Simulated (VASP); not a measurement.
# SiSeS in VASP: settings compared, part 2 of 2

VASP 6.6.1.

## 5. Relaxation of cell and atoms, r2SCAN

This run uses another cell than the first one.

Contents of POSCAR:

```
SiSeS
1.0
    3.4059254448      0.0000000000      0.0000000000
   -1.7029627224      2.9496179586      0.0000000000
    0.0000000000      0.0000000000     29.1716634352
Si S Se
1 1 1
Direct
    0.0000000000      0.0000000000      0.3102619601
    0.3333333333      0.6666666667      0.3549364693
    0.6666666667      0.3333333333      0.2603572921
```

Contents of INCAR.step1:

```
SYSTEM = SiSeS
PREC     = Accurate       ! precision mode
ENCUT    = 550            ! plane-wave cutoff, eV
ISMEAR   = -1             ! smearing method
SIGMA    = 0.02           ! smearing width, eV
LREAL    = .FALSE.        ! projectors in reciprocal space
LASPH    = .TRUE.         ! aspherical terms in the spheres
NELM     = 120            ! most SCF steps
LDIPOL   = .TRUE.       
IDIPOL   = 3            
DIPOL    = 0.5 0.5 0.309
GGA      = PE             ! functional
ALGO     = Normal         ! electronic algorithm
EDIFF    = 1E-5           ! SCF threshold, eV
LWAVE    = .TRUE.         ! write WAVECAR
LCHARG   = .FALSE.        ! write CHGCAR
GGA_COMPAT= .FALSE.      
IBRION   = 2              ! ionic algorithm
ISIF     = 3              ! what is computed and relaxed
EDIFFG   = -0.005         ! ionic threshold
NELMIN   = 4            
NSW      = 100            ! ionic steps
NELMDL   = -8           
LATTICE_CONSTRAINTS= .TRUE. .TRUE. .FALSE.
```

Contents of INCAR.step2:

```
SYSTEM = SiSeS
PREC     = Accurate       ! precision mode
ENCUT    = 550            ! plane-wave cutoff, eV
EDIFF    = 1E-7           ! SCF threshold, eV
ISMEAR   = -1             ! smearing method
SIGMA    = 0.02           ! smearing width, eV
LREAL    = .FALSE.        ! projectors in reciprocal space
LASPH    = .TRUE.         ! aspherical terms in the spheres
NELM     = 120            ! most SCF steps
ALGO     = Normal         ! electronic algorithm
ISIF     = 3              ! what is computed and relaxed
LWAVE    = .FALSE.        ! write WAVECAR
LCHARG   = .FALSE.        ! write CHGCAR
LDIPOL   = .TRUE.       
IDIPOL   = 3            
DIPOL    = 0.5 0.5 0.309
METAGGA  = R2SCAN         ! meta-GGA
LMIXTAU  = .TRUE.       
IBRION   = 2              ! ionic algorithm
NSW      = 80             ! ionic steps
EDIFFG   = -0.005         ! ionic threshold
ISTART   = 1            
GGA_COMPAT= .FALSE.      
NELMIN   = 4            
LATTICE_CONSTRAINTS= .TRUE. .TRUE. .FALSE.
```

Contents of KPOINTS:

```
regular mesh
0
G
  12 12 1
  0 0 0
```

Potentials or basis: VASP PAW PBE potentials, release 64 (Si, S, Se).

Started as:

```bash
> cat potpaw_PBE.64/Si/POTCAR potpaw_PBE.64/S/POTCAR potpaw_PBE.64/Se/POTCAR > POTCAR
> cp INCAR.step1 INCAR
> mpirun -np 1 vasp_std > vasp.out
> cp INCAR.step2 INCAR
> mpirun -np 1 vasp_std > vasp.out
```

OUTCAR:

```text
SYSTEM = SiSeS
   PREC = Accurate
   ENCUT = 550
   EDIFF = 1E-7
   ISMEAR = -1
   LREAL = .FALSE.
   LASPH = .TRUE.
   NELM = 120
   ISIF = 3
   METAGGA = R2SCAN
   IBRION = 2
   NSW = 80
   EDIFFG = -0.005
   ISTART = 1
   NELMIN = 4

 ion  position               nearest neighbor table
   1  0.000  0.000  0.310-   2 2.36   2 2.36   2 2.36   3 2.45   3 2.45   3 2.45
   2  0.333  0.667  0.355-   1 2.36   1 2.36   1 2.36
   3  0.667  0.333  0.260-   1 2.45   1 2.45   1 2.45

  LATTYP: Found a hexagonal cell.
 ALAT       =     3.4059254448
 C/A-ratio  =     8.5649741628

  Lattice vectors:

 A1 = (   3.4059254448,   0.0000000000,   0.0000000000)
 A2 = (  -1.7029627224,   2.9496179586,   0.0000000000)
 A3 = (   0.0000000000,   0.0000000000,  29.1716634352)

[... 416 lines left out ...]
      3      -9.9541      2.00000
      4      -5.4461      2.00000
      5      -5.2231      2.00000
      6      -5.2231      2.00000
      7      -3.9946      2.00000
      8      -3.9946      2.00000
      9      -0.6489      0.00000
     10       0.5765      0.00000
     11       1.0225      0.00000
     12       1.0225      0.00000
[... 258 lines left out ...]
      1     -16.7838      2.00000
      2     -16.5278      2.00000
      3     -12.6087      2.00000
      4      -9.2815      2.00000
      5      -8.9528      2.00000
      6      -8.6591      2.00000
      7      -5.4010      2.00000
      8      -5.1871      2.00000
      9      -1.1258      0.00000
     10       2.4107      0.00000
     11       2.5891      0.00000
     12       3.6274      0.00000

------------------------ aborting loop because EDIFF is reached ----------------------------------------

 vacuum level on the upper side and lower side of the slab       (xc-potential included)         0.163        -0.112

  FORCE on cell =-STRESS in cart. coord.  units (eV):
  Direction    XX          YY          ZZ          XY          YZ          ZX
  --------------------------------------------------------------------------------------
  -------------------------------------------------------------------------------------
  Total       -0.0005631     -0.0005631     -0.0079149      0.0000000      0.0000000      0.0000000
  in kB       -0.0031046     -0.0031046     -0.0436409      0.0000000      0.0000000      0.0000000
  external PRESSURE =      -0.0166167 kB  Pullay stress =       0.0000000 kB
[... 18 lines left out ...]
  FREE ENERGIE OF THE ION-ELECTRON SYSTEM (eV)
  ---------------------------------------------------
  free  energy   TOTEN  =       -32.4738484871 eV

  energy  without entropy=      -32.4738484871  energy(sigma->0) =      -32.47384849

 reached required accuracy - stopping structural energy minimisation

 vacuum level on the upper side and lower side of the slab         2.356         2.076
```

Run time: 71 min. Hardware: 1 thread of Intel Xeon 6975P-C (Granite Rapids), shared host; peak memory 0.61 GiB.

Results:

```
Free energy                           : -32.4738 eV
Relaxed cell                          : a = 3.391 Å, b = 3.391 Å, c = 29.172 Å, α = 90.00°, β = 90.00°, γ = 120.00°
Space group after relaxing (to 0.1 Å) : P3m1 (No. 156)
Energy gained by relaxing             : 2.1 meV/atom
Ionic steps                           : 7
Band gap on the k mesh                : 1.05 eV (least direct gap 1.80 eV)
```

The path:
```
step  energy change (eV)  largest force (eV/Å)  pressure (GPa)  volume (Å³)
   1              0.0000                0.2871           -0.33       293.06
   2             -0.0045                0.0517            0.16       287.97
   3             -0.0057                0.0810            0.00       289.56
   4             -0.0062                0.0262            0.00       290.19
   5             -0.0063                0.0186            0.00       290.50
   6             -0.0063                0.0113            0.00       290.61
   7             -0.0063                0.0019            0.00       290.58
```

Final structure:
```yaml
crystal:
  lattice:
    - [3.39145, 0.00000, 0.00000]
    - [-1.69572, 2.93708, 0.00000]
    - [0.00000, 0.00000, 29.17166]
  atoms:
    - { symbol: Si, position: [0.00000, 0.00000, 0.31023] }
    - { symbol: S, position: [0.33333, 0.66667, 0.35446] }
    - { symbol: Se, position: [0.66667, 0.33333, 0.26087] }
```

Levels at points of the mesh, in eV from the valence-band top:
```csv
k point,band 6,band 7,band 8,band 9,band 10,band 11
"(0.00, 0.00, 0.00)",-1.28,-0.05,-0.05,3.30,4.52,4.97
"(0.50, 0.00, 0.00)",-2.96,-1.32,-0.75,1.05,4.92,5.58
```

Caveat: the relaxation moved the vacuum too, so the length across it says nothing of the material; the PAW data sets were made with another functional, which shifts forces and pressure a little.

## 6. The runs side by side

| level | potentials or basis | cell | cutoff (eV) | gap on the mesh (eV) | relaxed volume (Å³/atom) |
| --- | --- | --- | --- | --- | --- |
| PBE | VASP PAW PBE potentials, release 64 (Si, S, Se) | relaxed from a = 3.305, b = 3.305, c = 18.000 Å, angles 90.0, 90.0, 120.0°, 3 atoms, atomic positions A | 500 | 0.67 | 60.24 |
| PBEsol | VASP PAW PBE potentials, release 64 (Si, S, Se) | relaxed from a = 3.406, b = 3.406, c = 29.172 Å, angles 90.0, 90.0, 120.0°, 3 atoms, atomic positions B | 500 | 0.57 | 95.40 |
| LDA | VASP PAW LDA potentials, release 64 (Si, S, Se) | relaxed from a = 3.406, b = 3.406, c = 29.172 Å, angles 90.0, 90.0, 120.0°, 3 atoms, atomic positions B | 500 | 0.53 | 94.18 |
| r2SCAN | VASP PAW PBE potentials, release 64 (Si, S, Se) | relaxed from a = 3.406, b = 3.406, c = 29.172 Å, angles 90.0, 90.0, 120.0°, 3 atoms, atomic positions B | 550 | 1.05 | 96.86 |

Alike in all rows: task relaxation of cell and atoms; no spin polarisation; k mesh 12 × 12 × 1; smearing fermi-dirac 0.02 eV.

Caveats: the relaxation moved the vacuum too, so the length across it says nothing of the material; semilocal functionals underestimate gaps, and a narrow one can read as zero (at least some runs); the PAW data sets were made with another functional, which shifts forces and pressure a little (at least some runs).

Total energies depend on the potentials used, so only differences within one code and one set of settings carry meaning.
